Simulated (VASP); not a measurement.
A run of VASP 6.6.1:

Contents of INCAR:

```
PREC     = Accurate       # precision mode
ENCUT    = 500            # plane-wave cutoff, eV
EDIFF    = 1E-6           # SCF threshold, eV
ISMEAR   = -1             # smearing method
SIGMA    = 0.02           # smearing width, eV
LREAL    = F              # projectors in reciprocal space
LASPH    = T              # aspherical terms in the spheres
NELM     = 120            # most SCF steps
ALGO     = Normal         # electronic algorithm
ISIF     = 2              # what is computed and relaxed
LWAVE    = F              # write WAVECAR
LCHARG   = T              # write CHGCAR
GGA      = PS             # functional
LELF     = T              # ELF
LVHAR    = T            
NBANDS   = 17             # bands
GGA_COMPAT= F
```

The input KPOINTS:

```
regular mesh
0
Gamma
  8 8 8
```

Contents of POSCAR:

```
SnTe
1.0
    0.0000000000      3.1717171644      3.1717171644
    3.1717171644      0.0000000000      3.1717171644
    3.1717171644      3.1717171644      0.0000000000
Sn Te
1 1
Direct
    0.0000000000      0.0000000000      0.0000000000
    0.5000000000      0.5000000000      0.5000000000
```

Potentials or basis: VASP PAW PBE potentials, release 64 (Sn_d, Te).

Command:

```console
$ cat potpaw_PBE.64/Sn_d/POTCAR potpaw_PBE.64/Te/POTCAR > POTCAR
$ mpirun -np 1 vasp_std > vasp.out
```

Hardware: 1 thread of Intel Xeon 8481C (shared host).

Q: Estimate the wall time of this run.

A: Wall time 37 s on 1 thread of Intel Xeon 8481C (shared host), peak memory 0.21 GiB. Counts: scf iterations 12, k points 29.
